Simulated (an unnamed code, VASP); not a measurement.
One calculation of AlN, two programs

File INCAR:

```
PREC = Accurate
ENCUT = 520
EDIFF = 1E-7
ISMEAR = 0
SIGMA = 0.05
LREAL = F
LASPH = T
NELM = 100
ALGO = Normal
ISIF = 2
LWAVE = F
LCHARG = T
GGA = CA
LELF = T
LVHAR = T
NBANDS = 26
```

The input KPOINTS:

```
regular mesh
0
Gamma
  8 6 4
```

The input POSCAR:

```
AlN
1.0
   -1.6378403119      2.8368226349      0.0000000000
    0.0000000000      0.0000000000      4.1006264518
    4.9135209358      2.8368226349      0.0000000000
Al N
4 4
Direct
    0.7206978742      0.7500000000      0.1645231682
    1.0000000000      0.7500000000      0.6666666667
    0.0000000000      0.2500000000      0.3333333333
    0.5000000000      0.2500000000      0.8333333333
    0.5000000000      0.2500000000      0.1666666667
    1.0000000000      0.2500000000      0.6666666667
    0.0000000000      0.7500000000      0.3333333333
    0.5000000000      0.7500000000      0.8333333333
```

Input for the unnamed code:

```yaml
crystal:
  lattice:
    - [-1.6378403119, 2.8368226349, 0.0]
    - [0.0, 0.0, 4.1006264518]
    - [4.9135209358, 2.8368226349, 0.0]
  atoms:
    - { symbol: Al, position: [0.7206978742, 0.75, 0.1645231682] }
    - { symbol: Al, position: [1.0, 0.75, 0.6666666667] }
    - { symbol: Al, position: [0.0, 0.25, 0.3333333333] }
    - { symbol: Al, position: [0.5, 0.25, 0.8333333333] }
    - { symbol: "N", position: [0.5, 0.25, 0.1666666667] }
    - { symbol: "N", position: [1.0, 0.25, 0.6666666667] }
    - { symbol: "N", position: [0.0, 0.75, 0.3333333333] }
    - { symbol: "N", position: [0.5, 0.75, 0.8333333333] }
basis:
  ecutwfc: 420
kpoints:
  mp_grid: { grid: [8, 6, 4] }
hamiltonian:
  xc: lda
  pseudopotentials: { kind: paw, paw: { folder: soft_1 } }
scf:
  occupations: { method: gaussian, width: 0.05 }
output:
  forces: true
  stress: true
  eigenvalues: true
```

Alike in both runs: task single point; functional LDA; k mesh 8 × 6 × 4; occupations gaussian, width 0.05 eV; no spin polarisation.

|  | VASP | unnamed code |
| --- | --- | --- |
| version | VASP 6.6.1 | unnamed code |
| potentials or method | VASP PAW LDA potentials, release 64 (Al, N), cutoff 520 eV | scalar-relativistic, plane waves, PAW |
| valence electrons in the cell | 32 | 32 |

```csv
,VASP,unnamed code,unnamed code less VASP
gap on the k mesh at the Fermi level (eV),2.85,2.85,+0.002
least direct gap on the mesh (eV),2.85,2.85,+0.002
rms of the force components (eV/Å),9.764,9.843,+0.0787
```

LDA's correlation is that of Perdew and Zunger in VASP and of Perdew and Wang (1992) in the unnamed code. Atom by atom the forces differ by 0.081 eV/Å (rms over components).

Cost of the runs:

- unnamed code: 12 s of wall time on 2 threads of an Arm Neoverse N1, started by `dft run input.yaml --threads 2 --pin off --max-ram 4096MiB --backend cpu --events-out ev --progress --plain --runs-dir out`.

Each run was timed once on a host shared with other jobs, which can slow it. A time includes anything else that the run computed. The unnamed code was a development build.
